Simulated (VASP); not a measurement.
# Si (Fd-3m) in VASP: single point with PBE

Aim: the single point of Si with PBE.

All numbers are computed with VASP 6.6.1; they aren't measurements. Logs are shortened: lines on timing, memory, paths and dates and some standing lists are left out, and cuts for length are marked.

### 1 The cell of the first run

It takes space group Fd-3m (No. 227, cubic). The conventional cell has a = 5.470 Å, b = 5.470 Å, c = 5.470 Å, α = 90.00°, β = 90.00°, γ = 90.00°. Si (site symmetry -43m) has 4 Si at 2.37 Å within 3.1 Å.

### 2 Single point, PBE

INCAR

```
PREC = Accurate
ENCUT = 500
EDIFF = 1E-6
ISMEAR = 0
SIGMA = 0.1
LREAL = False
LASPH = True
NELM = 120
ALGO = Normal
ISIF = 2
LWAVE = False
LCHARG = True
GGA = PE
LELF = True
LVHAR = True
NBANDS = 16
GGA_COMPAT = False
```

KPOINTS

```
Automatic mesh
0
Gamma
  6 6 4
```

POSCAR

```
Si
1.0
    3.8678263150      0.0000000000      0.0000000000
    0.0000000000      3.8678263150      0.0000000000
    0.0000000000      0.0000000000      5.4699324168
Si
4
Direct
    0.0000000000      0.0000000000      0.0000000000
    0.0000000000      0.5000000000      0.2500000000
    0.5000000000      0.5000000000      0.5000000000
    0.5000000000      1.0000000000      0.7500000000
```

Potentials or basis: VASP PAW PBE potentials, release 64 (Si).

Command:

```console
$ cat potpaw_PBE.64/Si/POTCAR > POTCAR
$ mpirun -np 1 vasp_std > vasp.out
```

OUTCAR:

```text
PREC = Accurate
   ENCUT = 500
   EDIFF = 1E-6
   ISMEAR = 0
   LREAL = False
   LASPH = True
   NELM = 120
   ISIF = 2
   GGA = PE

 ion  position               nearest neighbor table
   1  0.000  0.000  0.000-   2 2.37   4 2.37   2 2.37   4 2.37
   2  0.000  0.500  0.250-   1 2.37   3 2.37   1 2.37   3 2.37
   3  0.500  0.500  0.500-   2 2.37   4 2.37   4 2.37   2 2.37
   4  0.500  0.000  0.750-   1 2.37   3 2.37   3 2.37   1 2.37

  LATTYP: Found a simple tetragonal cell.
 ALAT       =     3.8678263150
 C/A-ratio  =     1.4142135586

  Lattice vectors:

 A1 = (   3.8678263150,   0.0000000000,   0.0000000000)
 A2 = (   0.0000000000,   3.8678263150,   0.0000000000)
 A3 = (   0.0000000000,   0.0000000000,   5.4699324168)

Analysis of symmetry for initial positions (statically):
=====================================================================
 Subroutine PRICEL returns following result:

  LATTYP: Found a face centered cubic cell.
 ALAT       =     5.4699324242

  Lattice vectors:

 A1 = (  -1.9339131575,  -1.9339131575,  -2.7349662084)
 A2 = (   1.9339131575,  -1.9339131575,  -2.7349662084)
 A3 = (   0.0000000000,  -3.8678263150,   0.0000000000)

   2 primitive cells build up your supercell.

 Routine SETGRP: Setting up the symmetry group for a
 simple tetragonal supercell.

 Subroutine GETGRP returns: Found 16 space group operations
 (whereof  8 operations were pure point group operations)
 out of a pool of 16 trial point group operations.

The static configuration has the point symmetry D_2d.
 The point group associated with its full space group is D_4h.

Analysis of symmetry for dynamics (positions and initial velocities):
=====================================================================
 Subroutine PRICEL returns following result:

  LATTYP: Found a face centered cubic cell.
 ALAT       =     5.4699324242

  Lattice vectors:

 A1 = (  -1.9339131575,  -1.9339131575,  -2.7349662084)
 A2 = (   1.9339131575,  -1.9339131575,  -2.7349662084)
 A3 = (   0.0000000000,  -3.8678263150,   0.0000000000)

   2 primitive cells build up your supercell.

 Routine SETGRP: Setting up the symmetry group for a
 simple tetragonal supercell.

 Subroutine GETGRP returns: Found 16 space group operations
 (whereof  8 operations were pure point group operations)
 out of a pool of 16 trial point group operations.

The dynamic configuration has the point symmetry D_2d.
 The point group associated with its full space group is D_4h.

 Subroutine INISYM returns: Found 16 space group operations
 (whereof  8 operations are pure point group operations),
 and found     2 'primitive' translations

----------------------------------------------------------------------------------------

                                     Primitive cell

  volume of cell :      40.9153

  direct lattice vectors                    reciprocal lattice vectors
    -1.933913158 -1.933913158 -2.734966208    -0.258543150 -0.000000000 -0.182817615
     1.933913158 -1.933913158 -2.734966208     0.258543150 -0.000000000 -0.182817615
     0.000000000 -3.867826315  0.000000000     0.000000000 -0.258543150  0.182817615

  length of vectors
     3.867826310  3.867826310  3.867826315     0.316649398  0.316649398  0.316649398

  position of ions in fractional coordinates (direct lattice)
     0.000000000  0.000000000  0.000000000
     0.750000000  0.750000000  0.750000000

  ion indices of the primitive-cell ions
   primitive index   ion index
                 1           1
                 2           2

----------------------------------------------------------------------------------------

 KPOINTS: Automatic mesh

Automatic generation of k-mesh.
 Grid dimensions read from file:
 generate k-points for:    6    6    4

 Generating k-lattice:

  Cartesian coordinates                     Fractional coordinates (reciprocal lattice)
     0.043090525  0.000000000  0.000000000     0.166666667  0.000000000  0.000000000
     0.000000000  0.043090525  0.000000000     0.000000000  0.166666667  0.000000000
     0.000000000  0.000000000  0.045704404     0.000000000  0.000000000  0.250000000

  Length of vectors
     0.043090525  0.043090525  0.045704404

  Shift w.r.t. Gamma in fractional coordinates (k-lattice)
     0.000000000  0.000000000  0.000000000

 Subroutine IBZKPT returns following result:
 ===========================================

 Found     30 irreducible k-points:

 Following reciprocal coordinates:
            Coordinates               Weight
  0.000000  0.000000  0.000000      1.000000
  0.166667  0.000000  0.000000      4.000000
  0.333333  0.000000  0.000000      4.000000
  0.500000  0.000000  0.000000      2.000000
  0.166667  0.166667  0.000000      4.000000
  0.333333  0.166667  0.000000      8.000000
[... 16 lines left out ...]
  0.333333  0.000000  0.500000      4.000000
  0.500000  0.000000  0.500000      2.000000
 [... further k-points ...]
   k-points           NKPTS =     30   k-points in BZ     NKDIM =     30   number of bands    NBANDS=     16
   number of dos      NEDOS =    301   number of ions     NIONS =      4
   total plane-waves  NPLWV =  31360
   dimension x,y,z NGX =    28 NGY =   28 NGZ =   40
   dimension x,y,z NGXF=    56 NGYF=   56 NGZF=   80
   ions per type =               4
   NGX,Y,Z   is equivalent  to a cutoff of  12.03, 12.03, 12.16 a.u.
   NGXF,Y,Z  is equivalent  to a cutoff of  24.07, 24.07, 24.31 a.u.
 SYSTEM =  unknown system
   PREC   = accura    normal or accurate (medium, high low for compatibility)
   ISTART =      0    job   : 0-new  1-cont  2-samecut
   ICHARG =      2    charge: 1-file 2-atom 10-const
   ISPIN  =      1    spin polarized calculation?
   LNONCOLLINEAR =      F non collinear calculations
   LSORBIT =      F    spin-orbit coupling
   LASPH  =      T    aspherical Exc in radial PAW
   ENCUT  =  500.0 eV  36.75 Ry    6.06 a.u.   7.05  7.05  9.97*2*pi/ulx,y,z
   NELM   =    120;   NELMIN=  2; NELMDL= -5     # of ELM steps
   EDIFF  = 0.1E-05   stopping-criterion for ELM
   LREAL  =      F    real-space projection
   EDIFFG = 0.1E-04   stopping-criterion for IOM
   NSW    =      0    number of steps for IOM
   IBRION =     -1    ionic relax: 0-MD 1-quasi-New 2-CG
   NFREE  =      0    steps in history (QN), initial steepest desc. (CG)
   ISIF   =      2    stress and relaxation
   ISYM   =      2    0-nonsym 1-usesym 2-fastsym
   POTIM  = 0.5000    time-step for ionic-motion
   TEBEG  =    0.0;   TEEND  =   0.0 temperature during run
   PSTRESS=    0.0 pullay stress
   NELECT =      16.0000    total number of electrons
   NUPDOWN=      -1.0000    fix difference up-down
   EMIN   =  10.00;   EMAX   =-10.00  energy-range for DOS
   EFERMI =   0.00;   METHOD = LEGACY
   ISMEAR =     0;   SIGMA  =   0.10  broadening in eV -4-tet -1-fermi 0-gaus
   EFERMI_NEDOS =   21; number of points for ismear=-14 and -15
   IALGO  =     38    algorithm
   IMIX   =      4    mixing-type and parameters
     AMIX     =   0.40;   BMIX     =  1.00
     AMIX_MAG =   1.60;   BMIX_MAG =  1.00
  volume/ion in A,a.u.               =      20.46       138.06
  Fermi-wavevector in a.u.,A,eV,Ry     =   0.950188  1.795595 12.284118  0.902857
  Thomas-Fermi vector in A             =   2.078541
   LORBIT       =      0    0 simple, 1 ext, 2 COOP (PROOUT), +10 PAW based schemes
   GGA     = PE    functional components
   LHFCALC =     F    Hartree Fock is set to
   AEXX    =    0.0000 exact exchange contribution
   IVDW    =     0    specifies the selected vdW correction
   LEPSILON=     F    determine dielectric tensor
   LRPA    =     F    only Hartree local field effects (RPA)
 non-spin polarized calculation
 Gauss-broadening in eV      SIGMA  =   0.10
  energy-cutoff  :      500.00
  volume of cell :       81.83
 maximum number of plane-waves:      2112
   NGX = 15   NGY = 15   NGZ = 19

 number of electron      15.9999996 magnetization

 Free energy of the ion-electron system (eV)
  ---------------------------------------------------
  ext. energy  EPLUGINS =         0.00000000
  ---------------------------------------------------
  free energy    TOTEN  =       -21.68324768 eV

  energy without entropy =      -21.68324763  energy(sigma->0) =      -21.68324765

 E-fermi :   5.9401     XC(G=0):  -9.3234

 val. band max:        5.6121276098   @ k =   0.0000   0.0000   0.0000
 cond. band min:       6.2623436854   @ k =   0.0000   0.0000   0.2500
 fundamental gap:      0.6502160756
 Fermi energy:         5.9401445812

 k-point     1 :       0.0000    0.0000    0.0000
  band No.  band energies     occupation
      1      -6.1987      2.00000
      2      -2.1324      2.00000
      3      -2.1324      2.00000
      4       2.8193      2.00000
      5       2.8193      2.00000
      6       5.6118      2.00000
[... 8 lines left out ...]
     15      13.3197      0.00000
     16      13.3232      0.00000

 k-point     2 :       0.1667    0.0000    0.0000
  band No.  band energies     occupation
      1      -5.9612      2.00000
      2      -2.2766      2.00000
      3      -1.8732      2.00000
      4       1.8576      2.00000
      5       3.0083      2.00000
      6       4.0228      2.00000
[... 8 lines left out ...]
     15      12.4400      0.00000
     16      13.1642      0.00000

 k-point     3 :       0.3333    0.0000    0.0000
  band No.  band energies     occupation
      1      -5.2672      2.00000
      2      -3.0039      2.00000
      3      -1.0999      2.00000
      4       1.3039      2.00000
      5       1.9154      2.00000
      6       3.2560      2.00000
[... 8 lines left out ...]
     15      11.7334      0.00000
     16      12.0168      0.00000

 k-point     4 :       0.5000    0.0000    0.0000
  band No.  band energies     occupation
      1      -4.1957      2.00000
      2      -4.1957      2.00000
      3       0.1737      2.00000
      4       0.1737      2.00000
      5       1.9447      2.00000
      6       1.9447      2.00000
[... 8 lines left out ...]
     15      11.6498      0.00000
     16      11.6498      0.00000

 k-point     5 :       0.1667    0.1667    0.0000
  band No.  band energies     occupation
      1      -5.7235      2.00000
      2      -2.0193      2.00000
      3      -2.0193      2.00000
      4       2.0540      2.00000
      5       2.0540      2.00000
      6       3.5574      2.00000
[... 8 lines left out ...]
     15      12.1182      0.00000
     16      12.2969      0.00000

 k-point     6 :       0.3333    0.1667    0.0000
  band No.  band energies     occupation
      1      -5.0285      2.00000
      2      -2.7551      2.00000
      3      -1.2527      2.00000
      4       1.5034      2.00000
      5       1.7045      2.00000
      6       2.6068      2.00000
[... 8 lines left out ...]
     15      11.1822      0.00000
     16      11.7855      0.00000
[... 267 lines left out ...]
 k-point    21 :       0.0000    0.0000    0.5000
  band No.  band energies     occupation
      1      -5.1367      2.00000
      2      -5.1367      2.00000
      3       2.0934      2.00000
      4       2.0934      2.00000
      5       3.7644      2.00000
      6       3.7644      2.00000
[... 8 lines left out ...]
     15      11.2992      0.00000
     16      11.2992      0.00000

 k-point    22 :       0.1667    0.0000    0.5000
  band No.  band energies     occupation
      1      -4.9240      2.00000
      2      -4.9240      2.00000
      3       1.2098      2.00000
      4       1.2098      2.00000
      5       3.6523      2.00000
      6       3.6523      2.00000
[... 8 lines left out ...]
     15      10.6435      0.00000
     16      10.6435      0.00000

 k-point    23 :       0.3333    0.0000    0.5000
  band No.  band energies     occupation
      1      -4.3598      2.00000
      2      -4.3598      2.00000
      3      -0.4053      2.00000
      4      -0.4053      2.00000
      5       4.0575      2.00000
      6       4.0575      2.00000
[... 8 lines left out ...]
     15      12.5750      0.00000
     16      12.5750      0.00000

 k-point    24 :       0.5000    0.0000    0.5000
  band No.  band energies     occupation
      1      -3.9214      2.00000
      2      -3.9214      2.00000
      3      -1.2541      2.00000
      4      -1.2541      2.00000
      5       4.4339      2.00000
      6       4.4339      2.00000
[... 8 lines left out ...]
     15      13.3119      0.00000
     16      13.3119      0.00000

 [... further k-points ...]

------------------------ aborting loop because EDIFF is reached ----------------------------------------

  FORCE on cell =-STRESS in cart. coord.  units (eV):
  Direction    XX          YY          ZZ          XY          YZ          ZX
  --------------------------------------------------------------------------------------
  -------------------------------------------------------------------------------------
  Total        0.0234206      0.0234206     -0.1051858      0.0000000      0.0000000      0.0000000
  in kB        0.4585570      0.4585570     -2.0594520      0.0000000      0.0000000      0.0000000
  external PRESSURE =      -0.3807794 kB  Pullay stress =       0.0000000 kB

 VOLUME and BASIS-vectors are now :
 -----------------------------------------------------------------------------
  energy-cutoff  :      500.00
  volume of cell :       81.83
      direct lattice vectors                 reciprocal lattice vectors
     3.867826315  0.000000000  0.000000000     0.258543150  0.000000000  0.000000000
     0.000000000  3.867826315  0.000000000     0.000000000  0.258543150  0.000000000
     0.000000000  0.000000000  5.469932417     0.000000000  0.000000000  0.182817615

 POSITION                                       TOTAL-FORCE (eV/Angst)
 -----------------------------------------------------------------------------------
      0.00000      0.00000      0.00000        -0.000000      0.000000     -0.000000
      0.00000      1.93391      1.36748         0.000000     -0.000000      0.000000
      1.93391      1.93391      2.73497         0.000000     -0.000000      0.000000
      1.93391      0.00000      4.10245        -0.000000      0.000000      0.000000
 -----------------------------------------------------------------------------------
    total drift:                               -0.000000      0.000000      0.000000

  FREE ENERGIE OF THE ION-ELECTRON SYSTEM (eV)
  ---------------------------------------------------
  free  energy   TOTEN  =       -21.6832476792 eV

  energy  without entropy=      -21.6832476301  energy(sigma->0) =      -21.68324765
```

Run time: 16 s. Hardware: 1 thread of Intel Xeon 8481C, shared host; peak memory 0.18 GiB.

What came out:

| Quantity | Value |
| --- | --- |
| Free energy | -21.6832 eV |
| Pressure | 0.0 GPa |
| Band gap on the k mesh | 0.65 eV |

Levels at points of the mesh, in eV from the valence-band top:
| k point | band 5 | band 6 | band 7 | band 8 | band 9 | band 10 | band 11 | band 12 |
| --- | --- | --- | --- | --- | --- | --- | --- | --- |
| (0.00, 0.00, 0.00) | -2.79 | 0.00 | 0.00 | 0.00 | 0.75 | 0.75 | 2.56 | 2.56 |
| (0.50, 0.00, 0.00) | -3.67 | -3.67 | -1.30 | -1.30 | 2.44 | 2.44 | 4.75 | 4.75 |
| (0.50, 0.50, 0.00) | -2.79 | -2.79 | -2.79 | -2.79 | 0.75 | 0.75 | 0.75 | 0.75 |
| (0.00, 0.00, 0.50) | -1.85 | -1.85 | -1.85 | -1.85 | 1.15 | 1.15 | 3.13 | 3.13 |
| (0.50, 0.00, 0.50) | -1.18 | -1.18 | -1.18 | -1.18 | 1.46 | 1.46 | 3.35 | 3.35 |
| (0.50, 0.50, 0.50) | -3.76 | -3.76 | -3.76 | -3.76 | 4.27 | 4.27 | 4.27 | 4.27 |

A k mesh can miss the band edges.
